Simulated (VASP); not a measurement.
# Fe (Im-3m) in VASP: single point with PBE

Aim: the single point of Fe with PBE.

Program: VASP 6.6.1. These are calculated values, not measurements. Logs are shortened: lines on timing, memory, paths and dates and some standing lists are left out, and cuts for length are marked.

**1. The cell of the first run**

Symmetry: Im-3m, No. 229, cubic system. The conventional cell has a = 2.858 Å, b = 2.858 Å, c = 2.858 Å, α = 90.00°, β = 90.00°, γ = 90.00°. Within 3.3 Å of Fe (site symmetry m-3m) lie 14 Fe at 2.48 to 2.86 Å.

**2. Single point, PBE**

INCAR

```
PREC = Accurate
ENCUT = 520
EDIFF = 1E-7
ISMEAR = -1
SIGMA = 0.1
LREAL = F
LASPH = T
NELM = 80
ALGO = Normal
ISIF = 2
LWAVE = F
LCHARG = F
GGA = PE
NBANDS = 10
```

KPOINTS

```
regular mesh
0
Gamma
  13 13 13
```

POSCAR

```
Fe
1.0
   -1.4290000000      1.4290000000      1.4290000000
    1.4290000000     -1.4290000000      1.4290000000
    1.4290000000      1.4290000000     -1.4290000000
Fe
1
Direct
    0.0000000000      0.0000000000      0.0000000000
```

Potentials or basis: VASP PAW PBE potentials, release 64 (Fe).

Launch:

```bash
$ cat potpaw_PBE.64/Fe/POTCAR > POTCAR
$ mpirun -np 1 vasp_std > vasp.out
```

OUTCAR:

```text
PREC = Accurate
   ENCUT = 520
   EDIFF = 1E-7
   ISMEAR = -1
   LREAL = F
   LASPH = T
   NELM = 80
   ISIF = 2
   GGA = PE

 ion  position               nearest neighbor table
   1  0.000  0.000  0.000-

  LATTYP: Found a body centered cubic cell.
 ALAT       =     2.8580000000

  Lattice vectors:

 A1 = (  -1.4290000000,   1.4290000000,   1.4290000000)
 A2 = (   1.4290000000,  -1.4290000000,   1.4290000000)
 A3 = (   1.4290000000,   1.4290000000,  -1.4290000000)

Analysis of symmetry for initial positions (statically):
=====================================================================
 Subroutine PRICEL returns:
 Original cell was already a primitive cell.

 Routine SETGRP: Setting up the symmetry group for a
 body centered cubic supercell.

 Subroutine GETGRP returns: Found 48 space group operations
 (whereof 48 operations were pure point group operations)
 out of a pool of 48 trial point group operations.

The static configuration has the point symmetry O_h .

Analysis of symmetry for dynamics (positions and initial velocities):
=====================================================================
 Subroutine PRICEL returns:
 Original cell was already a primitive cell.

 Routine SETGRP: Setting up the symmetry group for a
 body centered cubic supercell.

 Subroutine GETGRP returns: Found 48 space group operations
 (whereof 48 operations were pure point group operations)
 out of a pool of 48 trial point group operations.

The dynamic configuration has the point symmetry O_h .

 Subroutine INISYM returns: Found 48 space group operations
 (whereof 48 operations are pure point group operations),
 and found     1 'primitive' translations

----------------------------------------------------------------------------------------

                                     Primitive cell

  volume of cell :      11.6723

  direct lattice vectors                    reciprocal lattice vectors
    -1.429000000  1.429000000  1.429000000     0.000000000  0.349895031  0.349895031
     1.429000000 -1.429000000  1.429000000     0.349895031  0.000000000  0.349895031
     1.429000000  1.429000000 -1.429000000     0.349895031  0.349895031  0.000000000

  length of vectors
     2.475100604  2.475100604  2.475100604     0.494826299  0.494826299  0.494826299

  position of ions in fractional coordinates (direct lattice)
     0.000000000  0.000000000  0.000000000

  ion indices of the primitive-cell ions
   primitive index   ion index
                 1           1

----------------------------------------------------------------------------------------

 KPOINTS: regular mesh

Automatic generation of k-mesh.
 Grid dimensions read from file:
 generate k-points for:   13   13   13

 Generating k-lattice:

  Cartesian coordinates                     Fractional coordinates (reciprocal lattice)
     0.000000000  0.026915002  0.026915002     0.076923077  0.000000000  0.000000000
     0.026915002  0.000000000  0.026915002     0.000000000  0.076923077  0.000000000
     0.026915002  0.026915002  0.000000000     0.000000000  0.000000000  0.076923077

  Length of vectors
     0.038063561  0.038063561  0.038063561

  Shift w.r.t. Gamma in fractional coordinates (k-lattice)
     0.000000000  0.000000000  0.000000000

 Subroutine IBZKPT returns following result:
 ===========================================

 Found     84 irreducible k-points:

 Following reciprocal coordinates:
            Coordinates               Weight
  0.000000  0.000000  0.000000      1.000000
  0.076923  0.000000  0.000000     12.000000
  0.153846  0.000000  0.000000     12.000000
  0.230769  0.000000  0.000000     12.000000
  0.307692  0.000000  0.000000     12.000000
  0.384615  0.000000  0.000000     12.000000
[... 16 lines left out ...]
  0.153846  0.076923  0.076923     24.000000
  0.230769  0.076923  0.076923     24.000000
 [... further k-points ...]
   k-points           NKPTS =     84   k-points in BZ     NKDIM =     84   number of bands    NBANDS=     10
   number of dos      NEDOS =    301   number of ions     NIONS =      1
   total plane-waves  NPLWV =   5832
   dimension x,y,z NGX =    18 NGY =   18 NGZ =   18
   dimension x,y,z NGXF=    36 NGYF=   36 NGZF=   36
   ions per type =               1
   NGX,Y,Z   is equivalent  to a cutoff of  12.09, 12.09, 12.09 a.u.
   NGXF,Y,Z  is equivalent  to a cutoff of  24.18, 24.18, 24.18 a.u.
 SYSTEM =  unknown system
   PREC   = accura    normal or accurate (medium, high low for compatibility)
   ISTART =      0    job   : 0-new  1-cont  2-samecut
   ICHARG =      2    charge: 1-file 2-atom 10-const
   ISPIN  =      1    spin polarized calculation?
   LNONCOLLINEAR =      F non collinear calculations
   LSORBIT =      F    spin-orbit coupling
   LASPH  =      T    aspherical Exc in radial PAW
   ENCUT  =  520.0 eV  38.22 Ry    6.18 a.u.   4.60  4.60  4.60*2*pi/ulx,y,z
   NELM   =     80;   NELMIN=  2; NELMDL= -5     # of ELM steps
   EDIFF  = 0.1E-06   stopping-criterion for ELM
   LREAL  =      F    real-space projection
   EDIFFG = 0.1E-05   stopping-criterion for IOM
   NSW    =      0    number of steps for IOM
   IBRION =     -1    ionic relax: 0-MD 1-quasi-New 2-CG
   NFREE  =      0    steps in history (QN), initial steepest desc. (CG)
   ISIF   =      2    stress and relaxation
   ISYM   =      2    0-nonsym 1-usesym 2-fastsym
   POTIM  = 0.5000    time-step for ionic-motion
   TEBEG  =    0.0;   TEEND  =   0.0 temperature during run
   PSTRESS=    0.0 pullay stress
   NELECT =       8.0000    total number of electrons
   NUPDOWN=      -1.0000    fix difference up-down
   EMIN   =  10.00;   EMAX   =-10.00  energy-range for DOS
   EFERMI =   0.00;   METHOD = LEGACY
   ISMEAR =    -1;   SIGMA  =   0.10  broadening in eV -4-tet -1-fermi 0-gaus
   EFERMI_NEDOS =   21; number of points for ismear=-14 and -15
   IALGO  =     38    algorithm
   IMIX   =      4    mixing-type and parameters
     AMIX     =   0.40;   BMIX     =  1.00
     AMIX_MAG =   1.60;   BMIX_MAG =  1.00
  volume/ion in A,a.u.               =      11.67        78.77
  Fermi-wavevector in a.u.,A,eV,Ry     =   1.443397  2.727626 28.346326  2.083396
  Thomas-Fermi vector in A             =   2.561810
   LORBIT       =      0    0 simple, 1 ext, 2 COOP (PROOUT), +10 PAW based schemes
   GGA     = PE    functional components
[... 5 lines left out ...]
 non-spin polarized calculation
  energy-cutoff  :      520.00
  volume of cell :       11.67
 maximum number of plane-waves:       329
   NGX =  9   NGY =  9   NGZ =  9

 number of electron       8.0000002 magnetization

 Free energy of the ion-electron system (eV)
  ---------------------------------------------------
  ext. energy  EPLUGINS =         0.00000000
  ---------------------------------------------------
  free energy    TOTEN  =        -7.73213677 eV

  energy without entropy =       -7.60905735  energy(sigma->0) =       -7.67059706

 E-fermi :   5.6034     XC(G=0): -13.0092

 val. band max:        5.6016015619   @ k =  -0.3846  -0.3846   0.0769
 cond. band min:       5.6040829667   @ k =  -0.3077   0.3077   0.2308
 fundamental gap:      0.0024814048
 Fermi energy:         5.6034361724

 k-point     1 :       0.0000    0.0000    0.0000
  band No.  band energies     occupation
      1      -2.6640      2.00000
      2       4.0724      2.00000
      3       4.0724      2.00000
      4       4.0724      2.00000
      5       5.5761      1.13562
      6       5.5761      1.13561
      7      30.1864      0.00000
      8      30.1864      0.00000
      9      30.1864      0.00000
     10      35.2587      0.00000

 k-point     2 :       0.0769    0.0000    0.0000
  band No.  band energies     occupation
      1      -2.4242      2.00000
      2       4.0041      2.00000
      3       4.0637      2.00000
      4       4.2028      2.00000
      5       5.5074      1.44644
      6       5.5817      1.10813
      7      28.7166      0.00000
      8      29.8294      0.00000
      9      30.0326      0.00000
     10      34.4973      0.00000

 k-point     3 :       0.1538    0.0000    0.0000
  band No.  band energies     occupation
      1      -1.7313      2.00000
      2       3.8181      2.00000
      3       4.0074      2.00000
      4       4.5756      1.99993
      5       5.3777      1.81057
      6       5.6008      1.01302
      7      25.6615      0.00000
      8      28.5931      0.00000
      9      29.6932      0.00000
     10      32.4425      0.00000

 k-point     4 :       0.2308    0.0000    0.0000
  band No.  band energies     occupation
      1      -0.6864      2.00000
      2       3.5636      2.00000
      3       3.8978      2.00000
      4       5.1339      1.98189
      5       5.3336      1.87391
      6       5.6371      0.83311
      7      22.1699      0.00000
      8      26.9389      0.00000
      9      29.3464      0.00000
     10      30.0585      0.00000
[... 222 lines left out ...]
 k-point    22 :       0.0769    0.0769    0.0769
  band No.  band energies     occupation
      1      -1.2879      2.00000
      2       3.7450      2.00000
      3       3.7450      2.00000
      4       4.9646      1.99664
      5       5.4934      1.50066
      6       5.4934      1.50066
      7      25.4718      0.00000
      8      25.4718      0.00000
      9      29.0177      0.00000
     10      31.4891      0.00000

 k-point    23 :       0.1538    0.0769    0.0769
  band No.  band energies     occupation
      1      -0.2718      2.00000
      2       3.4707      2.00000
      3       3.5650      2.00000
      4       5.4338      1.69023
      5       5.5967      1.03359
      6       5.6242      0.89676
      7      22.3367      0.00000
      8      24.0623      0.00000
      9      26.5339      0.00000
     10      32.0326      0.00000

 k-point    24 :       0.2308    0.0769    0.0769
  band No.  band energies     occupation
      1       0.8354      2.00000
      2       3.2162      2.00000
      3       3.5354      2.00000
      4       5.4682      1.58899
      5       5.6836      0.61917
      6       6.4221      0.00056
      7      18.9683      0.00000
      8      22.8770      0.00000
      9      24.8113      0.00000
     10      31.9627      0.00000

 [... further k-points ...]

------------------------ aborting loop because EDIFF is reached ----------------------------------------

  FORCE on cell =-STRESS in cart. coord.  units (eV):
  Direction    XX          YY          ZZ          XY          YZ          ZX
  --------------------------------------------------------------------------------------
  -------------------------------------------------------------------------------------
  Total       -1.5627551     -1.5627551     -1.5627551      0.0000000      0.0000000     -0.0000000
  in kB     -214.5086554   -214.5086554   -214.5086554      0.0000000      0.0000000     -0.0000000
  external PRESSURE =    -214.5086554 kB  Pullay stress =       0.0000000 kB

 VOLUME and BASIS-vectors are now :
 -----------------------------------------------------------------------------
  energy-cutoff  :      520.00
  volume of cell :       11.67
      direct lattice vectors                 reciprocal lattice vectors
    -1.429000000  1.429000000  1.429000000     0.000000000  0.349895031  0.349895031
     1.429000000 -1.429000000  1.429000000     0.349895031  0.000000000  0.349895031
     1.429000000  1.429000000 -1.429000000     0.349895031  0.349895031  0.000000000

 POSITION                                       TOTAL-FORCE (eV/Angst)
 -----------------------------------------------------------------------------------
      0.00000      0.00000      0.00000         0.000000      0.000000      0.000000
 -----------------------------------------------------------------------------------
    total drift:                                0.000000      0.000000      0.000000

  FREE ENERGIE OF THE ION-ELECTRON SYSTEM (eV)
  ---------------------------------------------------
  free  energy   TOTEN  =        -7.7321367739 eV

  energy  without entropy=       -7.6090573501  energy(sigma->0) =       -7.67059706
```

Run time: 8.1 s. Hardware: 1 thread of Intel Xeon 8259CL, shared host; peak memory 0.12 GiB.

Results:

* Free energy: -7.7321 eV
* Pressure: -21.5 GPa
* Band gap on the k mesh: zero (band 4 reaches 6.40 eV, above the bottom of band 5 at 4.71 eV)

Levels at points of the mesh, in eV from the Fermi level:
```
           k point  band 2  band 3  band 4  band 5  band 6  band 7
(0.00, 0.00, 0.00)   -1.53   -1.53   -1.53   -0.03   -0.03   24.58
```

Caveat: the run has no spin polarisation.
